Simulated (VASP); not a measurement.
# Zn (P6_3/mmc) in VASP: single point with PBE

Aim: the single point of Zn with PBE.

Everything below comes from runs of VASP 6.6.1. Logs are shortened: lines on timing, memory, paths and dates and some standing lists are left out, and cuts for length are marked.

## (1) The cell of the first run

Symmetry: P6_3/mmc, No. 194, hexagonal system. The conventional cell has a = 2.652 Å, b = 2.652 Å, c = 4.933 Å, α = 90.00°, β = 90.00°, γ = 120.00°. Within 3.5 Å of Zn (site symmetry -6m2) lie 12 Zn at 2.65 to 2.90 Å.

## (2) Single point, PBE

Input file INCAR:

```
ALGO     = Normal         # electronic algorithm
EDIFF    = 1E-6           # SCF threshold, eV
ENCUT    = 500            # plane-wave cutoff, eV
GGA      = PE             # functional
GGA_COMPAT= False        
ISIF     = 2              # what is computed and relaxed
ISMEAR   = -1             # smearing method
LASPH    = True           # aspherical terms in the spheres
LCHARG   = True           # write CHGCAR
LELF     = True           # ELF
LREAL    = False          # projectors in reciprocal space
LVHAR    = True         
LWAVE    = False          # write WAVECAR
NBANDS   = 19             # bands
NELM     = 120            # most SCF steps
PREC     = Accurate       # precision mode
SIGMA    = 0.1            # smearing width, eV
```

Input file KPOINTS:

```
k-points
0
Gamma
  14 14 7
```

Input file POSCAR:

```
Zn
1.0
    2.6520799970      0.0000000000      0.0000000000
   -1.3260399985      2.2967686521      0.0000000000
    0.0000000000      0.0000000000      4.9326701367
Zn
2
Direct
    0.3333333333      0.6666666667      0.2500000000
    0.6666666667      0.3333333333      0.7500000000
```

Potentials or basis: VASP PAW PBE potentials, release 64 (Zn).

The run is started by

```sh
cat potpaw_PBE.64/Zn/POTCAR > POTCAR
mpirun -np 1 vasp_std > vasp.out
```

OUTCAR:

```text
EDIFF = 1E-6
   ENCUT = 500
   GGA = PE
   ISIF = 2
   ISMEAR = -1
   LASPH = True
   LREAL = False
   NELM = 120
   PREC = Accurate

 ion  position               nearest neighbor table
   1  0.333  0.667  0.250-   2 2.90   2 2.90   2 2.90   2 2.90   2 2.90   2 2.90
   2  0.667  0.333  0.750-   1 2.90   1 2.90   1 2.90   1 2.90   1 2.90   1 2.90

  LATTYP: Found a hexagonal cell.
 ALAT       =     2.6520799970
 C/A-ratio  =     1.8599250936

  Lattice vectors:

 A1 = (   2.6520799970,   0.0000000000,   0.0000000000)
 A2 = (  -1.3260399985,   2.2967686521,   0.0000000000)
 A3 = (   0.0000000000,   0.0000000000,   4.9326701367)

Analysis of symmetry for initial positions (statically):
=====================================================================
 Subroutine PRICEL returns:
 Original cell was already a primitive cell.

 Routine SETGRP: Setting up the symmetry group for a
 hexagonal supercell.

 Subroutine GETGRP returns: Found 24 space group operations
 (whereof 12 operations were pure point group operations)
 out of a pool of 24 trial point group operations.

The static configuration has the point symmetry D_3d.
 The point group associated with its full space group is D_6h.

Analysis of symmetry for dynamics (positions and initial velocities):
=====================================================================
 Subroutine PRICEL returns:
 Original cell was already a primitive cell.

 Routine SETGRP: Setting up the symmetry group for a
 hexagonal supercell.

 Subroutine GETGRP returns: Found 24 space group operations
 (whereof 12 operations were pure point group operations)
 out of a pool of 24 trial point group operations.

The dynamic configuration has the point symmetry D_3d.
 The point group associated with its full space group is D_6h.

 Subroutine INISYM returns: Found 24 space group operations
 (whereof 12 operations are pure point group operations),
 and found     1 'primitive' translations

----------------------------------------------------------------------------------------

                                     Primitive cell

  volume of cell :      30.0460

  direct lattice vectors                    reciprocal lattice vectors
     2.652079997  0.000000000  0.000000000     0.377062532  0.217697154  0.000000000
[... 74 lines left out ...]
   NGX,Y,Z   is equivalent  to a cutoff of  12.54, 12.54, 12.13 a.u.
   NGXF,Y,Z  is equivalent  to a cutoff of  25.07, 25.07, 24.27 a.u.
 SYSTEM =  unknown system
   PREC   = accura    normal or accurate (medium, high low for compatibility)
   ISTART =      0    job   : 0-new  1-cont  2-samecut
   ICHARG =      2    charge: 1-file 2-atom 10-const
   ISPIN  =      1    spin polarized calculation?
   LNONCOLLINEAR =      F non collinear calculations
   LSORBIT =      F    spin-orbit coupling
   LASPH  =      T    aspherical Exc in radial PAW
   ENCUT  =  500.0 eV  36.75 Ry    6.06 a.u.   4.84  4.84  8.99*2*pi/ulx,y,z
   NELM   =    120;   NELMIN=  2; NELMDL= -5     # of ELM steps
   EDIFF  = 0.1E-05   stopping-criterion for ELM
   LREAL  =      F    real-space projection
[... 7 lines left out ...]
   TEBEG  =    0.0;   TEEND  =   0.0 temperature during run
   PSTRESS=    0.0 pullay stress
   NELECT =      24.0000    total number of electrons
   NUPDOWN=      -1.0000    fix difference up-down
   EMIN   =  10.00;   EMAX   =-10.00  energy-range for DOS
   EFERMI =   0.00;   METHOD = LEGACY
   ISMEAR =    -1;   SIGMA  =   0.10  broadening in eV -4-tet -1-fermi 0-gaus
   EFERMI_NEDOS =   21; number of points for ismear=-14 and -15
   IALGO  =     38    algorithm
   IMIX   =      4    mixing-type and parameters
     AMIX     =   0.40;   BMIX     =  1.00
     AMIX_MAG =   1.60;   BMIX_MAG =  1.00
  volume/ion in A,a.u.               =      15.02       101.38
  Fermi-wavevector in a.u.,A,eV,Ry     =   1.518973  2.870442 31.392418  2.307278
  Thomas-Fermi vector in A             =   2.628021
   LORBIT       =      0    0 simple, 1 ext, 2 COOP (PROOUT), +10 PAW based schemes
   GGA     = PE    functional components
   LHFCALC =     F    Hartree Fock is set to
   AEXX    =    0.0000 exact exchange contribution
   IVDW    =     0    specifies the selected vdW correction
   LEPSILON=     F    determine dielectric tensor
   LRPA    =     F    only Hartree local field effects (RPA)
 non-spin polarized calculation
  energy-cutoff  :      500.00
  volume of cell :       30.05
 maximum number of plane-waves:       774
 NGX is ok and might be reduce to    20

 number of electron      23.9999994 magnetization

 Free energy of the ion-electron system (eV)
  ---------------------------------------------------
  ext. energy  EPLUGINS =         0.00000000
  ---------------------------------------------------
  free energy    TOTEN  =        -2.21317018 eV

  energy without entropy =       -2.19589014  energy(sigma->0) =       -2.20453016

 E-fermi :   3.1850     XC(G=0): -11.6163

 val. band max:        3.1796996535   @ k =   0.2143   0.2143   0.0000
 cond. band min:       3.2568603850   @ k =   0.2857   0.1429   0.0000
 fundamental gap:      0.0771607315
 Fermi energy:         3.1850445144

 k-point     1 :       0.0000    0.0000    0.0000
  band No.  band energies     occupation
      1      -7.3003      2.00000
      2      -5.4686      2.00000
      3      -4.7540      2.00000
      4      -4.5166      2.00000
      5      -4.5166      2.00000
      6      -4.4658      2.00000
[... 505 lines left out ...]
      6      -4.5185      2.00000
[... 11 lines left out ...]
     18      10.5069      0.00000
     19      12.4193      0.00000

 [... further k-points ...]

------------------------ aborting loop because EDIFF is reached ----------------------------------------

  FORCE on cell =-STRESS in cart. coord.  units (eV):
  Direction    XX          YY          ZZ          XY          YZ          ZX
  --------------------------------------------------------------------------------------
  -------------------------------------------------------------------------------------
  Total        0.2682178      0.2682178      0.0497704      0.0000000      0.0000000      0.0000000
  in kB       14.3025078     14.3025078      2.6539693      0.0000000      0.0000000      0.0000000
  external PRESSURE =      10.4196617 kB  Pullay stress =       0.0000000 kB

 VOLUME and BASIS-vectors are now :
 -----------------------------------------------------------------------------
  energy-cutoff  :      500.00
  volume of cell :       30.05
      direct lattice vectors                 reciprocal lattice vectors
     2.652079997  0.000000000  0.000000000     0.377062532  0.217697154  0.000000000
    -1.326039998  2.296768652  0.000000000     0.000000000  0.435394309  0.000000000
     0.000000000  0.000000000  4.932670137     0.000000000  0.000000000  0.202729956

 POSITION                                       TOTAL-FORCE (eV/Angst)
 -----------------------------------------------------------------------------------
     -0.00000      1.53118      1.23317         0.000000      0.000000      0.000000
      1.32604      0.76559      3.69950        -0.000000     -0.000000      0.000000
 -----------------------------------------------------------------------------------
    total drift:                                0.000000     -0.000000      0.000000

  FREE ENERGIE OF THE ION-ELECTRON SYSTEM (eV)
  ---------------------------------------------------
  free  energy   TOTEN  =        -2.2131701766 eV

  energy  without entropy=       -2.1958901404  energy(sigma->0) =       -2.20453016
```

OSZICAR:

```text
N       E                     dE             d eps       ncg     rms          rms(c)
DAV:   1     0.110730053666E+03    0.11073E+03   -0.12036E+04  3824   0.195E+03
DAV:   2     0.246250811850E+01   -0.10827E+03   -0.10465E+03  3689   0.290E+02
DAV:   3    -0.240121219448E+01   -0.48637E+01   -0.48427E+01  4102   0.679E+01
DAV:   4    -0.242822950498E+01   -0.27017E-01   -0.27011E-01  4006   0.528E+00
DAV:   5    -0.242826340365E+01   -0.33899E-04   -0.33898E-04  4042   0.169E-01    0.409E+00
DAV:   6    -0.222700287566E+01    0.20126E+00   -0.78502E-01  4070   0.188E+01    0.306E+00
DAV:   7    -0.221768522213E+01    0.93177E-02   -0.26733E-02  4574   0.275E+00    0.158E+00
DAV:   8    -0.221315855216E+01    0.45267E-02   -0.17489E-03  4995   0.637E-01    0.471E-02
DAV:   9    -0.221316694786E+01   -0.83957E-05   -0.22356E-04  4953   0.190E-01    0.352E-02
DAV:  10    -0.221317036755E+01   -0.34197E-05   -0.21287E-05  3861   0.530E-02    0.293E-03
DAV:  11    -0.221317017661E+01    0.19094E-06   -0.83892E-08  2380   0.375E-03
   1 F= -.22131702E+01 E0= -.22045302E+01  d E =-.172800E-01
```

It took 31 s on 1 thread of Intel Xeon 8481C, shared host; peak memory 0.17 GiB.

Results:

```
Free energy            : -2.2132 eV
Pressure               : 1.0 GPa
Band gap on the k mesh : zero (bands 12 and 13 overlap by 4.48 eV)
```

Levels at points of the mesh, in eV from the Fermi level:
| k point | band 10 | band 11 | band 12 | band 13 | band 14 | band 15 |
| --- | --- | --- | --- | --- | --- | --- |
| (0.00, 0.00, 0.00) | -7.10 | -7.10 | -3.69 | -3.04 | 13.68 | 17.34 |
| (0.50, 0.00, 0.00) | -6.90 | -2.86 | -2.15 | 2.66 | 3.57 | 4.17 |

The gap in the log of VASP goes by the Fermi energy; the results here count the filled bands.